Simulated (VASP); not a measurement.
# MoSe2 in VASP: notebook

MoSe2 is run at these levels: PBE+D3(BJ); tasks: single point.

Everything below comes from runs of VASP 6.6.1. Logs are shortened: lines on timing, memory, paths and dates and some standing lists are left out, and cuts for length are marked.

### 1 The cell of the first run

The cell holds a slab with vacuum, 3 atoms: a = 3.236 Å, b = 3.236 Å, c = 32.000 Å, α = 90.00°, β = 90.00°, γ = 120.00°.

### 2 Single point, PBE+D3(BJ)

The input, INCAR:

```
SYSTEM = MoSe2
  PREC = Accurate
  ENCUT = 400
  EDIFF = 1E-6
  ISMEAR = 0
  SIGMA = 0.1
  LREAL = .FALSE.
  LASPH = .TRUE.
  NELM = 120
  ALGO = Normal
  ISIF = 2
  LWAVE = .FALSE.
  LCHARG = .FALSE.
  LDIPOL = .TRUE.
  IDIPOL = 3
  DIPOL = 0.5 0.5 0.500
  GGA = PE
  IVDW = 12
  NBANDS = 20
  GGA_COMPAT = .FALSE.
  NELMDL = -8
```

The input, KPOINTS:

```
regular mesh
0
G
  18 18 1
  0 0 0
```

The input, POSCAR:

```
MoSe2
1.0
    3.2360748311      0.0000000000      0.0000000000
   -1.6180374156      2.8025230122      0.0000000000
    0.0000000000      0.0000000000     32.0000000000
Mo Se
1 2
Direct
    0.0000000000      0.0000000000      0.5000000000
    0.3333333333      0.6666666667      0.5542047445
    0.6666666667      0.3333333333      0.4457952555
```

Potentials or basis: VASP PAW PBE potentials, release 64 (Mo_sv, Se).

Launch:

```bash
cat potpaw_PBE.64/Mo_sv/POTCAR potpaw_PBE.64/Se/POTCAR > POTCAR
mpirun -np 1 vasp_std > vasp.out
```

OUTCAR:

```text
SYSTEM = MoSe2
   PREC = Accurate
   ENCUT = 400
   EDIFF = 1E-6
   ISMEAR = 0
   LREAL = .FALSE.
   LASPH = .TRUE.
   NELM = 120
   ISIF = 2
   GGA = PE
   IVDW = 12
   NELMDL = -8
 IVDW          = 12

 ion  position               nearest neighbor table
   1  0.000  0.000  0.500-   2 2.55   3 2.55   2 2.55   3 2.55   3 2.55   2 2.55
   2  0.333  0.667  0.554-   1 2.55   1 2.55   1 2.55
   3  0.667  0.333  0.446-   1 2.55   1 2.55   1 2.55

  LATTYP: Found a hexagonal cell.
 ALAT       =     3.2360748311
 C/A-ratio  =     9.8885228773

  Lattice vectors:

 A1 = (   3.2360748311,   0.0000000000,   0.0000000000)
 A2 = (  -1.6180374156,   2.8025230122,   0.0000000000)
 A3 = (   0.0000000000,   0.0000000000,  32.0000000000)

Analysis of symmetry for initial positions (statically):
=====================================================================
 Subroutine PRICEL returns:
 Original cell was already a primitive cell.

 Routine SETGRP: Setting up the symmetry group for a
 hexagonal supercell.

 Subroutine GETGRP returns: Found 12 space group operations
 (whereof 12 operations were pure point group operations)
 out of a pool of 24 trial point group operations.

The static configuration has the point symmetry D_3d.

Analysis of symmetry for dynamics (positions and initial velocities):
=====================================================================
 Subroutine PRICEL returns:
 Original cell was already a primitive cell.

 Routine SETGRP: Setting up the symmetry group for a
 hexagonal supercell.

 Subroutine GETGRP returns: Found 12 space group operations
 (whereof 12 operations were pure point group operations)
 out of a pool of 24 trial point group operations.

The dynamic configuration has the point symmetry D_3d.

 Subroutine INISYM returns: Found 12 space group operations
 (whereof 12 operations are pure point group operations),
 and found     1 'primitive' translations

----------------------------------------------------------------------------------------

                                     Primitive cell

  volume of cell :     290.2136

  direct lattice vectors                    reciprocal lattice vectors
     3.236074831  0.000000000  0.000000000     0.309016340  0.178410667  0.000000000
    -1.618037416  2.802523012  0.000000000     0.000000000  0.356821334  0.000000000
     0.000000000  0.000000000 32.000000000     0.000000000  0.000000000  0.031250000

  length of vectors
     3.236074831  3.236074831 32.000000000     0.356821334  0.356821334  0.031250000

  position of ions in fractional coordinates (direct lattice)
     0.000000000  0.000000000  0.500000000
     0.333333333  0.666666667  0.554204744
     0.666666667  0.333333333  0.445795256

  ion indices of the primitive-cell ions
   primitive index   ion index
                 1           1
                 2           2
                 3           3

----------------------------------------------------------------------------------------

 KPOINTS: regular mesh

Automatic generation of k-mesh.
 Grid dimensions read from file:
 generate k-points for:   18   18    1

 Generating k-lattice:

  Cartesian coordinates                     Fractional coordinates (reciprocal lattice)
     0.017167574  0.009911704  0.000000000     0.055555556  0.000000000  0.000000000
     0.000000000  0.019823407  0.000000000     0.000000000  0.055555556  0.000000000
     0.000000000  0.000000000  0.031250000     0.000000000  0.000000000  1.000000000

  Length of vectors
     0.019823407  0.019823407  0.031250000

  Shift w.r.t. Gamma in fractional coordinates (k-lattice)
     0.000000000  0.000000000  0.000000000

 Subroutine IBZKPT returns following result:
 ===========================================

 Found     37 irreducible k-points:

 Following reciprocal coordinates:
            Coordinates               Weight
  0.000000  0.000000  0.000000      1.000000
  0.055556 -0.000000  0.000000      6.000000
  0.111111 -0.000000  0.000000      6.000000
  0.166667  0.000000  0.000000      6.000000
  0.222222 -0.000000  0.000000      6.000000
  0.277778  0.000000  0.000000      6.000000
[... 16 lines left out ...]
  0.333333  0.111111  0.000000     12.000000
  0.388889  0.111111  0.000000     12.000000
 [... further k-points ...]
   k-points           NKPTS =     37   k-points in BZ     NKDIM =     37   number of bands    NBANDS=     20
   number of dos      NEDOS =    301   number of ions     NIONS =      3
   total plane-waves  NPLWV = 120960
   dimension x,y,z NGX =    24 NGY =   24 NGZ =  210
   dimension x,y,z NGXF=    48 NGYF=   48 NGZF=  420
   ions per type =               1   2
   NGX,Y,Z   is equivalent  to a cutoff of  12.33, 12.33, 10.91 a.u.
   NGXF,Y,Z  is equivalent  to a cutoff of  24.66, 24.66, 21.82 a.u.
 SYSTEM =  MoSe2
   PREC   = accura    normal or accurate (medium, high low for compatibility)
   ISTART =      0    job   : 0-new  1-cont  2-samecut
   ICHARG =      2    charge: 1-file 2-atom 10-const
   ISPIN  =      1    spin polarized calculation?
   LNONCOLLINEAR =      F non collinear calculations
   LSORBIT =      F    spin-orbit coupling
   LASPH  =      T    aspherical Exc in radial PAW
   ENCUT  =  400.0 eV  29.40 Ry    5.42 a.u.   5.28  5.28 52.18*2*pi/ulx,y,z
   NELM   =    120;   NELMIN=  2; NELMDL= -8     # of ELM steps
   EDIFF  = 0.1E-05   stopping-criterion for ELM
   LREAL  =      F    real-space projection
   EDIFFG = 0.1E-04   stopping-criterion for IOM
   NSW    =      0    number of steps for IOM
   IBRION =     -1    ionic relax: 0-MD 1-quasi-New 2-CG
   NFREE  =      0    steps in history (QN), initial steepest desc. (CG)
   ISIF   =      2    stress and relaxation
   ISYM   =      2    0-nonsym 1-usesym 2-fastsym
   POTIM  = 0.5000    time-step for ionic-motion
   TEBEG  =    0.0;   TEEND  =   0.0 temperature during run
   PSTRESS=    0.0 pullay stress
   NELECT =      26.0000    total number of electrons
   NUPDOWN=      -1.0000    fix difference up-down
   EMIN   =  10.00;   EMAX   =-10.00  energy-range for DOS
   EFERMI =   0.00;   METHOD = LEGACY
   ISMEAR =     0;   SIGMA  =   0.10  broadening in eV -4-tet -1-fermi 0-gaus
   EFERMI_NEDOS =   21; number of points for ismear=-14 and -15
   IALGO  =     38    algorithm
   IMIX   =      4    mixing-type and parameters
     AMIX     =   0.40;   BMIX     =  1.00
     AMIX_MAG =   1.60;   BMIX_MAG =  1.00
  volume/ion in A,a.u.               =      96.74       652.82
  Fermi-wavevector in a.u.,A,eV,Ry     =   0.732532  1.384285  7.300932  0.536603
  Thomas-Fermi vector in A             =   1.825018
   LORBIT       =      0    0 simple, 1 ext, 2 COOP (PROOUT), +10 PAW based schemes
   GGA     = PE    functional components
   LHFCALC =     F    Hartree Fock is set to
   AEXX    =    0.0000 exact exchange contribution
   IVDW    =    12    specifies the selected vdW correction
   LEPSILON=     F    determine dielectric tensor
   LRPA    =     F    only Hartree local field effects (RPA)
 non-spin polarized calculation
 Gauss-broadening in eV      SIGMA  =   0.10
  energy-cutoff  :      400.00
  volume of cell :      290.21
 maximum number of plane-waves:      5303
 NGX is ok and might be reduce to    24
   NGX = 11   NGY = 11   NGZ =105

 dipolmoment           0.000000      0.000000      0.000000 electrons x Angstroem

 number of electron      26.0000004 magnetization

 dipolmoment           0.000000      0.000000     -0.000000 electrons x Angstroem

 Free energy of the ion-electron system (eV)
  ---------------------------------------------------
  ext. energy  EPLUGINS =         0.00000000
  ---------------------------------------------------
  free energy    TOTEN  =       -19.26685594 eV

  energy without entropy =      -19.26047830  energy(sigma->0) =      -19.26366712

 E-fermi :  -2.1709     XC(G=0):  -2.5900

 val. band max:       -2.1792575393   @ k =   0.2778   0.2778   0.0000
 cond. band min:      -2.1365218908   @ k =   0.2222   0.1667   0.0000
 fundamental gap:      0.0427356485
 Fermi energy:        -2.1708603935

 k-point     1 :       0.0000    0.0000    0.0000
  band No.  band energies     occupation
      1     -63.7542      2.00000
      2     -37.8759      2.00000
      3     -37.7313      2.00000
      4     -37.7313      2.00000
      5     -17.2467      2.00000
      6     -16.4181      2.00000
[... 12 lines left out ...]
     19       1.9292      0.00000
     20       2.4089      0.00000

 k-point     2 :       0.0556   -0.0000    0.0000
  band No.  band energies     occupation
      1     -63.7533      2.00000
      2     -37.8740      2.00000
      3     -37.7409      2.00000
      4     -37.7336      2.00000
      5     -17.1995      2.00000
      6     -16.3926      2.00000
[... 12 lines left out ...]
     19       2.0020      0.00000
     20       2.4703      0.00000

 k-point     3 :       0.1111   -0.0000    0.0000
  band No.  band energies     occupation
      1     -63.7507      2.00000
      2     -37.8685      2.00000
      3     -37.7679      2.00000
      4     -37.7400      2.00000
      5     -17.0603      2.00000
      6     -16.3174      2.00000
[... 12 lines left out ...]
     19       2.2011      0.00000
     20       2.6512      0.00000

 k-point     4 :       0.1667    0.0000    0.0000
  band No.  band energies     occupation
      1     -63.7467      2.00000
      2     -37.8602      2.00000
      3     -37.8088      2.00000
      4     -37.7495      2.00000
      5     -16.8370      2.00000
      6     -16.1968      2.00000
[... 12 lines left out ...]
     19       2.5169      0.00000
     20       2.9477      0.00000

 k-point     5 :       0.2222   -0.0000    0.0000
  band No.  band energies     occupation
      1     -63.7419      2.00000
      2     -37.8594      2.00000
      3     -37.8491      2.00000
      4     -37.7612      2.00000
      5     -16.5448      2.00000
      6     -16.0374      2.00000
[... 12 lines left out ...]
     19       2.9398      0.00000
     20       3.3586      0.00000

 k-point     6 :       0.2778    0.0000    0.0000
  band No.  band energies     occupation
      1     -63.7367      2.00000
      2     -37.9114      2.00000
      3     -37.8386      2.00000
      4     -37.7735      2.00000
      5     -16.2122      2.00000
      6     -15.8440      2.00000
[... 12 lines left out ...]
     19       3.4420      0.00000
     20       3.8801      0.00000

 k-point     7 :       0.3333    0.0000    0.0000
  band No.  band energies     occupation
      1     -63.7319      2.00000
      2     -37.9605      2.00000
      3     -37.8282      2.00000
      4     -37.7851      2.00000
      5     -15.8980      2.00000
      6     -15.6075      2.00000
[... 12 lines left out ...]
     19       3.7901      0.00000
     20       4.0331      0.00000
[... 277 lines left out ...]
 k-point    20 :       0.1667    0.1111    0.0000
  band No.  band energies     occupation
      1     -63.7400      2.00000
      2     -37.8713      2.00000
      3     -37.8458      2.00000
      4     -37.7723      2.00000
      5     -16.4226      2.00000
      6     -15.9745      2.00000
[... 12 lines left out ...]
     19       3.1262      0.00000
     20       3.5354      0.00000

 k-point    21 :       0.2222    0.1111    0.0000
  band No.  band energies     occupation
      1     -63.7351      2.00000
      2     -37.9168      2.00000
      3     -37.8355      2.00000
      4     -37.7878      2.00000
      5     -16.0967      2.00000
      6     -15.7916      2.00000
[... 12 lines left out ...]
     19       3.6239      0.00000
     20       4.0599      0.00000

 k-point    22 :       0.2778    0.1111    0.0000
  band No.  band energies     occupation
      1     -63.7306      2.00000
      2     -37.9590      2.00000
      3     -37.8258      2.00000
      4     -37.8024      2.00000
      5     -15.7884      2.00000
      6     -15.5696      2.00000
[... 12 lines left out ...]
     19       4.0280      0.00000
     20       4.3525      0.00000

 k-point    23 :       0.3333    0.1111    0.0000
  band No.  band energies     occupation
      1     -63.7268      2.00000
      2     -37.9933      2.00000
      3     -37.8185      2.00000
      4     -37.8138      2.00000
      5     -15.5788      2.00000
      6     -15.2960      2.00000
[... 12 lines left out ...]
     19       3.9209      0.00000
     20       4.6674      0.00000

 k-point    24 :       0.3889    0.1111    0.0000
  band No.  band energies     occupation
      1     -63.7244      2.00000
      2     -38.0155      2.00000
      3     -37.8228      2.00000
      4     -37.8122      2.00000
      5     -15.4610      2.00000
      6     -15.0649      2.00000
[... 12 lines left out ...]
     19       3.8057      0.00000
     20       5.2317      0.00000

 [... further k-points ...]

------------------------ aborting loop because EDIFF is reached ----------------------------------------

 vacuum level on the upper side and lower side of the slab       (xc-potential included)        -0.008        -0.008

 Edisp (eV)   -1.06000

 E8    (eV) :    -0.4872

  FORCE on cell =-STRESS in cart. coord.  units (eV):
  Direction    XX          YY          ZZ          XY          YZ          ZX
  --------------------------------------------------------------------------------------
  -------------------------------------------------------------------------------------
  Total      -0.03345    -0.03345     0.00121     0.00000    -0.00000     0.00000
  in kB      -0.18466    -0.18466     0.00667     0.00000    -0.00000     0.00000
  external pressure =       -0.12 kB  Pullay stress =        0.00 kB

 VOLUME and BASIS-vectors are now :
 -----------------------------------------------------------------------------
  energy-cutoff  :      400.00
  volume of cell :      290.21
      direct lattice vectors                 reciprocal lattice vectors
     3.236074831  0.000000000  0.000000000     0.309016340  0.178410667  0.000000000
    -1.618037416  2.802523012  0.000000000     0.000000000  0.356821334  0.000000000
     0.000000000  0.000000000 32.000000000     0.000000000  0.000000000  0.031250000

 POSITION                                       TOTAL-FORCE (eV/Angst)
 -----------------------------------------------------------------------------------
      0.00000      0.00000     16.00000         0.000000      0.000000     -0.000000
     -0.00000      1.86835     17.73455         0.000000      0.000000      0.035431
      1.61804      0.93417     14.26545        -0.000000     -0.000000     -0.035431
 -----------------------------------------------------------------------------------
    total drift:                                0.000000      0.000000      0.000000

  FREE ENERGIE OF THE ION-ELECTRON SYSTEM (eV)
  ---------------------------------------------------
  free  energy   TOTEN  =       -20.3268571991 eV

  energy  without entropy=      -20.3204795602  energy(sigma->0) =      -20.32366838

 vacuum level on the upper side and lower side of the slab         2.371         2.371
```

It took 4.1 min on 1 thread of Intel Xeon (Emerald Rapids), shared host; peak memory 0.41 GiB.

What came out:

* Free energy: -20.3269 eV
* Largest force: 0.035 eV/Å
* Band gap on the k mesh: zero (bands 13 and 14 overlap by 0.33 eV)
* Dispersion energy per atom: -0.353 eV

Forces in eV/Å, atoms in the order of the input:
```
Mo   0.000  0.000  0.000
Se   0.000  0.000  0.035
Se   0.000  0.000 -0.035
```

### 3 Single point, PBE+D3(BJ) (biaxial strain -0.040, then relaxed in part)

The input, INCAR:

```
  PREC = Accurate
  ENCUT = 400
  EDIFF = 1E-6
  ISMEAR = 0
  SIGMA = 0.1
  LREAL = F
  LASPH = T
  NELM = 120
  ALGO = Normal
  ISIF = 2
  LWAVE = F
  LCHARG = F
  LDIPOL = T
  IDIPOL = 3
  DIPOL = 0.5 0.5 0.500
  GGA = PE
  IVDW = 12
  NBANDS = 20
  GGA_COMPAT = F
  NELMDL = -8
```

The input, KPOINTS:

```
regular mesh
0
Gamma
  18 18 1
```

The input, POSCAR:

```
MoSe2
1.0
    3.1066318378      0.0000000000      0.0000000000
   -1.5533159189      2.6904220917      0.0000000000
    0.0000000000      0.0000000000     32.0000000000
Mo Se
1 2
Direct
    0.0000000000      0.0000000000      0.5000000000
    0.3333333333      0.6666666667      0.5559472417
    0.6666666667      0.3333333333      0.4440527583
```

Potentials or basis: VASP PAW PBE potentials, release 64 (Mo_sv, Se).

Launch:

```bash
cat potpaw_PBE.64/Mo_sv/POTCAR potpaw_PBE.64/Se/POTCAR > POTCAR
mpirun -np 1 vasp_std > vasp.out
```

Run time: 3.8 min. Hardware: 1 thread of Intel Xeon 8481C, shared host; peak memory 0.36 GiB.

It converged, with:

* Free energy: -20.2068 eV
* Largest force: 0.041 eV/Å
* Band gap on the k mesh: zero (bands 13 and 14 overlap by 0.26 eV)
* Dispersion energy per atom: -0.379 eV

Forces in eV/Å, atoms in the order of the input:
```
Mo   0.000  0.000  0.000
Se   0.000  0.000  0.041
Se   0.000  0.000 -0.041
```

Levels at points of the mesh, in eV from the Fermi level:
```tsv
k point	band 9	band 10	band 11	band 12	band 13	band 14	band 15	band 16	band 17	band 18
(0.00, 0.00, 0.00)	-2.47	-2.47	-1.78	-0.33	-0.33	1.49	1.49	3.85	3.85	3.95
(0.50, 0.00, 0.00)	-4.71	-2.98	-2.54	-2.45	-0.52	1.70	1.90	3.50	4.20	4.65
```

Caveat: the cell differs from its parent crystal (biaxial strain -0.040, then relaxed in part).

The gap in the log of VASP goes by the Fermi energy; the results here count the filled bands.